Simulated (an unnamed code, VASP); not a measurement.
## One calculation of BaCdPtC6N6, two programs

Contents of INCAR:

```
SYSTEM = BaCdPtC6N6
ALGO = Normal
EDIFF = 1E-6
ENCUT = 520
GGA = PE
ISIF = 2
ISMEAR = 0
ISPIN = 2
LASPH = .TRUE.
LCHARG = .TRUE.
LELF = .TRUE.
LMAXMIX = 4
LORBIT = 11
LREAL = Auto
LVHAR = .TRUE.
LWAVE = .FALSE.
MAGMOM = 0 0 1 0 0 0 0 0 0 0 0 0 0 0 0
NBANDS = 60
NELM = 150
PREC = Accurate
SIGMA = 0.1
```

KPOINTS

```
k-points
0
G
  4 4 4
  0 0 0
```

Contents of POSCAR:

```
BaCdPtC6N6
1.0
    0.0000000000      5.1785000000      5.1785000000
    5.1785000000      0.0000000000      5.1785000000
    5.1785000000      5.1785000000      0.0000000000
Ba Cd Pt C N
1 1 1 6 6
Direct
    0.7500000000      0.7500000000      0.7500000000
    0.0000000000      0.0000000000      0.0000000000
    0.5000000000      0.5000000000      0.5000000000
    0.8067973400      0.1932026600      0.1932026600
    0.1932026600      0.1932026600      0.8067973400
    0.8067973400      0.1932026600      0.8067973400
    0.1932026600      0.8067973400      0.8067973400
    0.8067973400      0.8067973400      0.1932026600
    0.1932026600      0.8067973400      0.1932026600
    0.6938302600      0.3061697400      0.3061697400
    0.3061697400      0.3061697400      0.6938302600
    0.6938302600      0.3061697400      0.6938302600
    0.3061697400      0.6938302600      0.6938302600
    0.6938302600      0.6938302600      0.3061697400
    0.3061697400      0.6938302600      0.3061697400
```

Input for the unnamed code:

```yaml
crystal:
  lattice:
    - [0.0, 5.1785, 5.1785]
    - [5.1785, 0.0, 5.1785]
    - [5.1785, 5.1785, 0.0]
  atoms:
    - { symbol: Ba, position: [0.75, 0.75, 0.75] }
    - { symbol: Cd, position: [0.0, 0.0, 0.0] }
    - { symbol: Pt, position: [0.5, 0.5, 0.5], spin: 1.0 }
    - { symbol: C, position: [0.80679734, 0.19320266, 0.19320266] }
    - { symbol: C, position: [0.19320266, 0.19320266, 0.80679734] }
    - { symbol: C, position: [0.80679734, 0.19320266, 0.80679734] }
    - { symbol: C, position: [0.19320266, 0.80679734, 0.80679734] }
    - { symbol: C, position: [0.80679734, 0.80679734, 0.19320266] }
    - { symbol: C, position: [0.19320266, 0.80679734, 0.19320266] }
    - { symbol: "N", position: [0.69383026, 0.30616974, 0.30616974] }
    - { symbol: "N", position: [0.30616974, 0.30616974, 0.69383026] }
    - { symbol: "N", position: [0.69383026, 0.30616974, 0.69383026] }
    - { symbol: "N", position: [0.30616974, 0.69383026, 0.69383026] }
    - { symbol: "N", position: [0.69383026, 0.69383026, 0.30616974] }
    - { symbol: "N", position: [0.30616974, 0.69383026, 0.30616974] }
basis:
  ecutwfc: 420
kpoints:
  mp_grid: { grid: [4, 4, 4] }
hamiltonian:
  xc: pbe
scf:
  occupations: { method: gaussian, width: 0.1 }
  lower_state_search: "off"
output:
  forces: true
  stress: true
  eigenvalues: true
  populations: true
magnetization:
  spin_polarized: true
```

Alike in both runs: task single point; functional PBE; k mesh 4 × 4 × 4; occupations gaussian, width 0.1 eV; collinear spin.

|  | VASP | unnamed code |
| --- | --- | --- |
| version | VASP 6.6.1 | unnamed code |
| potentials or method | VASP PAW PBE potentials, release 64 (Ba_sv, Cd, Pt, C, N) | scalar-relativistic, plane waves, PAW |
| plane-wave cutoff (eV) | 520 | 420 |
| valence electrons in the cell | 86 | 102 |

VASP gave:

```
gap on the k mesh at the Fermi level (eV)                     : none
pressure (GPa)                                                : 20.7
rms of the force components (eV/Å)                            : 1.612
net moment per atom (μB)                                      : 0.00
size of the moment on the site where the two differ most (μB) : 0.00
```

**Question.** Which values does the unnamed code return?

**Answer.** gap on the k mesh at the Fermi level (eV): none; pressure (GPa): 20.5; rms of the force components (eV/Å): 1.862; net moment per atom (μB): 0.13; size of the moment on the site where the two differ most (μB): 0.86.

The net moments are unlike, so the other rows may belong to different states. Site moments also hang on the region over which each program counts them. Atom by atom the forces differ by 0.359 eV/Å (rms over components). A gap of «none» marks a metal or a gap that the smearing closes. VASP's potentials hold 86 valence electrons a cell and the unnamed code's 102, so a difference there can come from the potentials and not from the codes.

Spin-orbit coupling is off throughout. Noted on VASP's run: the standard files for N, O and F lose accuracy on very short bonds.

Cost of the runs:

- unnamed code: 20 s of wall time on 1 thread of an AMD EPYC 9R45 (Zen 5), started by `dft run input.yaml --threads 1 --pin off --max-ram 2560MiB --backend cpu --events-out ev --progress --plain --runs-dir out`.

Each run was timed once on a host shared with other jobs, which can slow it. A time includes anything else that the run computed. The unnamed code was a development build.
